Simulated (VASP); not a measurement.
Here is a VASP 6.6.1 calculation.

The input INCAR:

```
SYSTEM = WS2
PREC     = Accurate       ! precision mode
ENCUT    = 600            ! plane-wave cutoff, eV
EDIFF    = 1E-6           ! SCF threshold, eV
ISMEAR   = -1             ! smearing method
SIGMA    = 0.02           ! smearing width, eV
LREAL    = .FALSE.        ! projectors in reciprocal space
LASPH    = .TRUE.         ! aspherical terms in the spheres
NELM     = 80             ! most SCF steps
ALGO     = Normal         ! electronic algorithm
ISIF     = 3              ! what is computed and relaxed
LWAVE    = .FALSE.        ! write WAVECAR
LCHARG   = .FALSE.        ! write CHGCAR
GGA      = PE             ! functional
IVDW     = 12             ! dispersion correction
IBRION   = 2              ! ionic algorithm
NSW      = 80             ! ionic steps
EDIFFG   = -0.005         ! ionic threshold
```

Contents of KPOINTS:

```
regular mesh
0
G
  6 6 6
  0 0 0
```

File POSCAR:

```
WS2
1.0
    2.0133569400      1.1624121713      6.1899139560
   -2.0133569400      1.1624121713      6.1899139560
    0.0000000000     -2.3248243426      6.1899139560
W S
1 2
Direct
    0.0000000000      0.0000000000      0.0000000000
    0.2452218782      0.2452218782      0.2452218782
    0.7547781218      0.7547781218      0.7547781218
```

Potentials or basis: VASP PAW PBE potentials, release 64 (W_sv, S).

Run with:

```bash
$ cat potpaw_PBE.64/W_sv/POTCAR potpaw_PBE.64/S/POTCAR > POTCAR
$ mpirun -np 1 vasp_std > vasp.out
```

**Question.** Estimate the space group after relaxing (to 0.1 Å).

**Answer.** R-3m (No. 166).

**Question.** What does it give for the dispersion energy per atom?

**Answer.** -0.440 eV.

**Question.** Estimate the band gap on the k mesh.

**Answer.** Zero (bands 13 and 14 overlap by 0.96 eV).

Forces on the atoms (eV/Å):
```
W    0.000  0.000  0.000
S    0.000  0.000  0.002
S    0.000  0.000 -0.002
```

Caveat: spin-orbit coupling is left out, which moves the levels of the heavy elements.

Cost: the PBE+D3(BJ) cell relaxation behind this (3 atoms in its input) took 28 min on one MPI rank of Intel Xeon Platinum 8488C (Sapphire Rapids). The host was shared with other jobs, which can slow a run.
